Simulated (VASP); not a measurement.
Set up this calculation in VASP 6.6.1, as the native input.

```yaml
Task: relaxation of cell and atoms
Functional: PBE
Potentials_or_basis: VASP PAW PBE potentials, release 64 (Rh_pv)
Cutoff: 520 eV
k_mesh: 20 × 20 × 3
Occupations: methfessel-paxton, width 0.1 eV
Spin: no spin polarisation
Dipole_correction: no
Further_INCAR_settings: ALGO = Fast; EDIFF = 1e-07; IBRION = 2; EDIFFG = -0.01; NSW = 90; ISIF = 3
```

The structure of Rh (an interface model) lies in POSCAR:

```
Rh
1.0
    2.7076391100      0.0000000000      0.0000000000
   -1.3538195600      2.3448842800      0.0000000000
    0.0000000000      0.0000000000     37.5832234100
Rh
17
Direct
    0.0000000000      0.0000000000      0.0000000000
    0.3333330000      0.6666670000      0.0588235400
    0.6666670000      0.3333330000      0.1176470700
    0.0000000000      0.0000000000      0.1764706100
    0.3333330000      0.6666670000      0.2352941400
    0.6666670000      0.3333330000      0.2941176800
    0.0000000000      0.0000000000      0.3529412100
    0.3333330000      0.6666670000      0.4117647500
    0.6666670000      0.3333330000      0.4705882900
    0.0000000000      0.0000000000      0.5294118200
    0.3333330000      0.6666670000      0.5882353600
    0.6666670000      0.3333330000      0.6470588900
    0.0000000000      0.0000000000      0.7058824300
    0.3333330000      0.6666670000      0.7647059600
    0.6666670000      0.3333330000      0.8235295000
    0.0000000000      0.0000000000      0.8823530400
    0.3333330000      0.6666670000      0.9411765700
```

These files were run (other wordings do the same):

INCAR

```
SYSTEM = Rh
  PREC = Accurate
  ENCUT = 520
  EDIFF = 1E-7
  ISMEAR = 1
  SIGMA = 0.1
  LREAL = .False.
  LASPH = .True.
  NELM = 120
  ALGO = Fast
  ISIF = 3
  LWAVE = .False.
  LCHARG = .False.
  GGA = PE
  IBRION = 2
  NSW = 90
  EDIFFG = -0.01
  LATTICE_CONSTRAINTS = .FALSE. .FALSE. .TRUE.
  KPAR = 4
```

KPOINTS

```
Automatic mesh
0
Gamma
  20 20 3
  0 0 0
```

Potentials or basis: VASP PAW PBE potentials, release 64 (Rh_pv).

Run with:

```bash
$ cat potpaw_PBE.64/Rh_pv/POTCAR > POTCAR
$ mpirun -np 4 vasp_std > vasp.out
```

It gave:

```
Relaxed volume                        : 14.04 Å³/atom
Relaxed cell                          : a = 2.708 Å, b = 2.708 Å, c = 37.602 Å, α = 90.00°, β = 90.00°, γ = 120.00°
Space group after relaxing (to 0.1 Å) : P-3m1 (No. 164)
Energy gained by relaxing             : 0.1 meV/atom
Ionic steps                           : 7
Pressure after relaxing               : 0.1 GPa
Largest force after relaxing          : 0.008 eV/Å
```

Run time: 3.1 h on 4 MPI ranks on Intel(R) Xeon(R) Platinum 8375C CPU @ 2.90GHz (Ice Lake) (shared host), peak memory 2.4 GiB a rank.
